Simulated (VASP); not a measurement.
SrAl3O2:

```
Sr Al O
1.0
     4.96182    0.00000    0.00000
    -2.48091    4.29706    0.00000
     0.00000    0.00000    4.89285
Sr Al O
1 3 2
Direct
  0.00000 0.00000 0.50000
  0.50000 0.00000 0.50000
  0.00000 0.50000 0.50000
  0.50000 0.50000 0.50000
  0.33333 0.66667 0.00000
  0.66667 0.33333 0.00000
```

The cell was generated, and may not be a known phase.

| Property | Result |
| --- | --- |
| Program | VASP 6.6.1 |
| Task | relaxation of cell and atoms |
| Functional | PBE |
| Potentials or basis | VASP PAW PBE potentials, release 64 (Sr_sv, Al, O) |
| Cutoff | 600 eV |
| k mesh | 6 × 6 × 4 |
| Occupations | gaussian, width 0.1 eV |
| Spin | collinear spin, ferromagnetic start |
| Starting moments | [0.0, 0.0, 0.0, 0.0, 1.0, 1.0] μB |

At the start: pressure 20.9 GPa; volume 17.39 Å³/atom.

**Question.** Where does the relaxation end?

**Answer.** Over 10 steps the energy falls by 1679.7 meV/atom and the volume is 17.18 Å³/atom (-1.2 %); space group P6/mmm (No. 191, to 0.1 Å) before and after; moment 0.00 μB per cell.

Step by step:
| step | energy change (eV) | largest force (eV/Å) | pressure (GPa) | volume (Å³) |
| --- | --- | --- | --- | --- |
| 1 | 0.0000 | 0.0000 | 20.90 | 104.32 |
| 2 | -8.1422 | 0.0000 | -7.66 | 135.84 |
| 3 | -8.1953 | 0.0000 | -8.26 | 137.25 |
| 4 | -9.5629 | 0.0000 | -4.67 | 118.08 |
| 5 | -9.9417 | 0.0000 | -1.54 | 108.64 |
| 6 | -9.7382 | 0.0000 | 8.63 | 90.34 |
| 7 | -10.0489 | 0.0000 | 0.98 | 102.28 |
| 8 | -10.0528 | 0.0000 | 1.80 | 100.80 |
| 9 | -10.0523 | 0.0000 | 1.42 | 101.50 |
| 10 | -10.0779 | 0.0000 | -0.23 | 103.11 |

Final structure:
```
Sr Al O
1.0
     6.18131    0.00000    0.00000
    -3.09065    5.35317    0.00000
     0.00000    0.00000    3.11606
Sr Al O
1 3 2
Direct
  0.00000 0.00000 0.50000
  0.50000 0.00000 0.50000
  0.00000 0.50000 0.50000
  0.50000 0.50000 0.50000
  0.33333 0.66667 0.00000
  0.66667 0.33333 0.00000
```

Caveat: a cell axis changed by over 15 % at a fixed basis, so the end point is rough.

Time and hardware: the PBE cell relaxation behind this (6 atoms in its input) took 21 min of wall time on one MPI rank of virtual AMD Turin. The command was `mpirun -np 1 vasp_std > vasp.out`. The host was shared, so the time is rough.
